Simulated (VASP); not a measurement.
# Al32O (a cell with a defect): single point with LDA

The system is Al32O (a cell with a defect).

```
Al O
1.0
     8.10000    0.00000    0.00000
     0.00000    8.10000    0.00000
     0.00000    0.00000    8.10000
Al O
32 1
Direct
  0.49946 0.00432 0.99716
  0.74594 0.25072 0.99717
  0.75683 0.99338 0.23340
  0.01098 0.99732 0.00277
  0.25383 0.24993 0.00053
  0.50027 0.49637 0.00055
  0.75294 0.73926 0.00277
  0.25262 0.00333 0.25458
  0.49653 0.25360 0.25470
  0.74692 0.49761 0.25455
  0.49563 0.96504 0.49511
  0.78501 0.25455 0.49511
  0.76337 0.98683 0.76870
  0.99875 0.49932 0.00102
  0.25089 0.75150 0.00102
  0.00147 0.24776 0.23871
  0.24875 0.50145 0.24663
  0.50244 0.74874 0.23861
  0.99972 0.99418 0.50077
  0.23170 0.25666 0.49875
  0.49348 0.51869 0.49874
  0.75612 0.75054 0.50078
  0.24878 0.00333 0.74637
  0.49663 0.25349 0.73789
  0.74693 0.50152 0.74642
  0.00345 0.74680 0.24773
  0.00371 0.50810 0.50154
  0.24201 0.74653 0.50155
  0.99908 0.24796 0.75975
  0.25054 0.49966 0.75264
  0.50224 0.75118 0.75983
  0.00578 0.74445 0.75418
  0.59079 0.15930 0.54900
```

```
Program                : VASP 6.6.1
Task                   : single point
Functional             : LDA
Potentials or basis    : VASP PAW LDA potentials, release 64 (Al, O)
Cutoff                 : 520 eV
k mesh                 : 3 × 3 × 3
Occupations            : fermi-dirac, width 0.05 eV
Spin                   : no spin polarisation
Dipole correction      : no
Further INCAR settings : LREAL = Auto; ALGO = Normal; EDIFF = 1e-06; NBANDS = 73
```

The pressure is -2.0 GPa and the largest force is 0.748 eV/Å. The band gap on the k mesh is zero (bands 51 and 52 overlap by 0.33 eV).

Forces in eV/Å, atoms in the order of the input:
```
Al   0.000 -0.016 -0.058
Al   0.016  0.001 -0.059
Al  -0.061  0.061  0.026
Al  -0.009  0.002  0.022
Al  -0.033  0.001 -0.009
Al   0.000  0.032 -0.010
Al  -0.002  0.009  0.022
Al   0.013 -0.014 -0.019
Al  -0.036  0.041 -0.247
Al   0.012 -0.015 -0.017
Al  -0.047  0.027 -0.108
Al  -0.026  0.050 -0.108
Al   0.037 -0.035 -0.035
Al   0.005 -0.005 -0.005
Al   0.005 -0.005 -0.004
Al   0.023  0.002 -0.002
Al  -0.029  0.029 -0.025
Al  -0.001 -0.023 -0.001
Al   0.003  0.016 -0.005
Al   0.067 -0.006 -0.038
Al   0.010 -0.071 -0.037
Al  -0.015 -0.006 -0.006
Al  -0.041 -0.013  0.000
Al  -0.049  0.053  0.138
Al   0.010  0.036 -0.003
Al  -0.022  0.021  0.002
Al  -0.001 -0.016  0.005
Al   0.016 -0.001  0.005
Al  -0.014  0.005 -0.056
Al  -0.003  0.004 -0.019
Al  -0.004  0.011 -0.056
Al   0.014 -0.014 -0.005
O    0.163 -0.160  0.713
```

Stress tensor (GPa, compression positive):
```
-1.85 -0.19  0.06
-0.19 -1.85 -0.06
 0.06 -0.06 -2.26
```

Levels at points of the mesh, in eV from the Fermi level:
| k point | band 47 | band 48 | band 49 | band 50 | band 51 | band 52 | band 53 | band 54 | band 55 | band 56 |
| --- | --- | --- | --- | --- | --- | --- | --- | --- | --- | --- |
| (0.00, 0.00, 0.00) | -0.53 | -0.28 | 0.11 | 0.11 | 0.21 | 0.28 | 0.33 | 0.44 | 0.84 | 0.97 |

It took 15 min on 1 thread of Intel(R) Xeon(R) Processor (Emerald Rapids), on a shared host, peak memory 0.58 GiB.
